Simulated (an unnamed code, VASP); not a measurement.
# One calculation of B, two programs

The input INCAR:

```
SYSTEM = B
PREC = Accurate
ENCUT = 520
EDIFF = 1E-6
ISMEAR = 0
SIGMA = 0.005
LREAL = .False.
LASPH = .True.
NELM = 150
ALGO = Normal
ISIF = 2
LWAVE = .False.
LCHARG = .False.
ISPIN = 2
MAGMOM = 1
LORBIT = 11
GGA = PS
NBANDS = 12
ISYM = 0
```

The input KPOINTS:

```
Automatic mesh
0
Gamma
  1 1 1
  0 0 0
```

File POSCAR:

```
B
1.0
   15.0000000000      0.0000000000      0.0000000000
    0.0000000000     15.5000000000      0.0000000000
    0.0000000000      0.0000000000     16.0000000000
B
1
Direct
    0.5000000000      0.5000000000      0.5000000000
```

Input for the unnamed code:

```yaml
crystal:
  lattice:
    - [15.0, 0.0, 0.0]
    - [0.0, 15.5, 0.0]
    - [0.0, 0.0, 16.0]
  atoms:
    - { symbol: B, position: [0.5, 0.5, 0.5], spin: 1.0 }
  symmetry: { detect: false }
basis:
  ecutwfc: 420
kpoints:
  mp_grid: { grid: [1, 1, 1] }
hamiltonian:
  xc: pbesol
scf:
  occupations: { method: gaussian, width: 0.005 }
output:
  forces: true
  eigenvalues: true
  populations: true
magnetization:
  spin_polarized: true
```

Alike in both runs: task single point; functional PBEsol; k mesh 1 × 1 × 1; occupations gaussian, width 0.005 eV; collinear spin.

|  | VASP | unnamed code |
| --- | --- | --- |
| version | VASP 6.6.1 | unnamed code |
| potentials or method | VASP PAW PBE potentials, release 64 (B) | scalar-relativistic, plane waves, PAW |
| plane-wave cutoff (eV) | 520 | 420 |
| valence electrons in the cell | 3 | 3 |

VASP gave:

| Property | Result |
| --- | --- |
| gap on the k mesh at the Fermi level (eV) | 0.32 |
| net moment per atom (μB) | 1.00 |
| size of the moment on the site where the two differ most (μB) | 0.42 |

Q: Estimate the unnamed code's values.

A: gap on the k mesh at the Fermi level (eV): 0.43; net moment per atom (μB): 1.00; size of the moment on the site where the two differ most (μB): 1.00.

VASP's potentials were made for PBE, not for PBEsol. Site moments also hang on the region over which each program counts them. The unnamed code's warnings: magnetization residual over threshold, negative dielectric reading, stability check not made.
